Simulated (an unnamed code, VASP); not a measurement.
# MgO: VASP beside the unnamed code

The input INCAR:

```
SYSTEM = MgO
ALGO = Normal
EDIFF = 1E-6
ENCUT = 520
ISIF = 2
ISMEAR = 0
LASPH = .TRUE.
LCHARG = .TRUE.
LELF = .TRUE.
LREAL = .FALSE.
LVHAR = .TRUE.
LWAVE = .FALSE.
NBANDS = 36
NELM = 80
PREC = Accurate
SIGMA = 0.05
```

Contents of KPOINTS:

```
k-points
0
G
  4 4 4
  0 0 0
```

File POSCAR:

```
MgO
1.0
    5.5230736673      0.0000000000      0.0000000000
    0.0000000000      5.5230736673      0.0000000000
    0.0000000000      0.0000000000      5.5230736673
Mg O
6 6
Direct
    0.2500000000     -0.0210480887      0.5000000000
    0.0000000000      0.5210480887      0.2500000000
    0.5000000000      0.7500000000      0.0000000000
    0.7500000000     -0.0210480887      0.5000000000
    0.0000000000      0.5210480887      0.7500000000
    0.5000000000      0.2500000000      0.0000000000
    0.2500000000      0.4944992792      0.0000000000
    0.5000000000      0.0055007208      0.2500000000
    0.0000000000      0.7500000000      0.5000000000
    0.7500000000      0.4944992792      0.0000000000
    0.5000000000      0.0055007208      0.7500000000
    0.0000000000      0.2500000000      0.5000000000
```

Input for the unnamed code:

```yaml
crystal:
  lattice:
    - [5.5230736673, 0.0, 0.0]
    - [0.0, 5.5230736673, 0.0]
    - [0.0, 0.0, 5.5230736673]
  atoms:
    - { symbol: Mg, position: [0.25, -0.0210480887, 0.5] }
    - { symbol: Mg, position: [0.0, 0.5210480887, 0.25] }
    - { symbol: Mg, position: [0.5, 0.75, 0.0] }
    - { symbol: Mg, position: [0.75, -0.0210480887, 0.5] }
    - { symbol: Mg, position: [0.0, 0.5210480887, 0.75] }
    - { symbol: Mg, position: [0.5, 0.25, 0.0] }
    - { symbol: O, position: [0.25, 0.4944992792, 0.0] }
    - { symbol: O, position: [0.5, 0.0055007208, 0.25] }
    - { symbol: O, position: [0.0, 0.75, 0.5] }
    - { symbol: O, position: [0.75, 0.4944992792, 0.0] }
    - { symbol: O, position: [0.5, 0.0055007208, 0.75] }
    - { symbol: O, position: [0.0, 0.25, 0.5] }
basis:
  ecutwfc: 520.0
kpoints:
  mp_grid: { grid: [4, 4, 4] }
hamiltonian:
  xc: lda
  pseudopotentials: { kind: paw, paw: { folder: soft_1 } }
scf:
  occupations: { method: gaussian, width: 0.05 }
output:
  forces: true
  stress: true
  eigenvalues: true
```

Change from the starting cell: mode 14 frozen in at -0.072 Å and mode 24 at -0.086 Å (largest displacements).

Alike in both runs: task single point; functional LDA; k mesh 4 × 4 × 4; occupations gaussian, width 0.05 eV; no spin polarisation.

```csv
,VASP,unnamed code
version,VASP 6.6.1,unnamed code
potentials or method,"VASP PAW LDA potentials, release 64 (Mg, O), cutoff 520 eV","scalar-relativistic, plane waves, PAW"
valence electrons in the cell,48,96
```

```tsv
	VASP	unnamed code	unnamed code less VASP
gap on the k mesh at the Fermi level (eV)	2.64	2.66	+0.015
least direct gap on the mesh (eV)	2.67	2.68	+0.014
pressure (GPa)	-0.3	0.4	+0.69
traceless stress, the component that is largest in VASP (GPa)	-0.33	-0.34	-0.007
rms of the force components (eV/Å)	0.731	0.715	-0.0156
```

LDA's correlation is that of Perdew and Zunger in VASP and of Perdew and Wang (1992) in the unnamed code. Atom by atom the forces differ by 0.016 eV/Å (rms over components). VASP's potentials hold 48 valence electrons a cell and the unnamed code's 96, so a difference there can come from the potentials and not from the codes.

How long it took:

- unnamed code: 6.6 s of wall time on 4 threads of an Arm Neoverse V1, started by `dft run input.yaml --threads 4 --pin off --max-ram 8192MiB --backend cpu --events-out ev --progress --plain --runs-dir out`.

Each run was timed once on a host shared with other jobs, which can slow it. A run may also have computed things that aren't shown. The unnamed code was a development build.
